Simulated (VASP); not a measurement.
Crystal: NbC.

```
Nb C
1.0
     0.00000    2.23455    2.23455
     2.23455    0.00000    2.23455
     2.23455    2.23455    0.00000
Nb C
1 1
Direct
  0.00000 0.00000 0.00000
  0.50000 0.50000 0.50000
```

```yaml
Program: VASP 6.6.1
Task: relaxation of cell and atoms
Functional: PBEsol
Dispersion: D4
Potentials_or_basis: VASP PAW PBE potentials, release 64 (Nb_sv, C)
Cutoff: 600 eV
k_mesh: 10 × 10 × 10
Occupations: fermi-dirac, width 0.05 eV
Spin: no spin polarisation
```

At the start: pressure -7.5 GPa; volume 11.16 Å³/atom.

**Question.** How do energy, volume and symmetry change on relaxing?

**Answer.** Over 3 steps the energy falls by 6.3 meV/atom and the volume is 10.90 Å³/atom (-2.3 %); space group Fm-3m (No. 225, to 0.1 Å) before and after.

Step by step:
| step | energy change (eV) | largest force (eV/Å) | pressure (GPa) | volume (Å³) |
| --- | --- | --- | --- | --- |
| 1 | 0.0000 | 0.0000 | -7.49 | 22.32 |
| 2 | 0.0508 | 0.0000 | 19.15 | 20.67 |
| 3 | -0.0127 | 0.0000 | -0.14 | 21.79 |

Final structure:
```yaml
crystal:
  lattice:
    - [0.00000, 2.21700, 2.21700]
    - [2.21700, 0.00000, 2.21700]
    - [2.21700, 2.21700, 0.00000]
  atoms:
    - { symbol: Nb, position: [0.00000, 0.00000, 0.00000] }
    - { symbol: C, position: [0.50000, 0.50000, 0.50000] }
```

Caveat: the PAW data sets were made with another functional, which shifts forces and pressure a little.

Run time: the PBEsol+D4 cell relaxation behind this (2 atoms in its input) took 48 s of wall time on one MPI rank of Intel Xeon Platinum 8375C (Ice Lake). The command was `mpirun -np 1 vasp_std > vasp.out`. The host was shared with other jobs, which can slow a run.
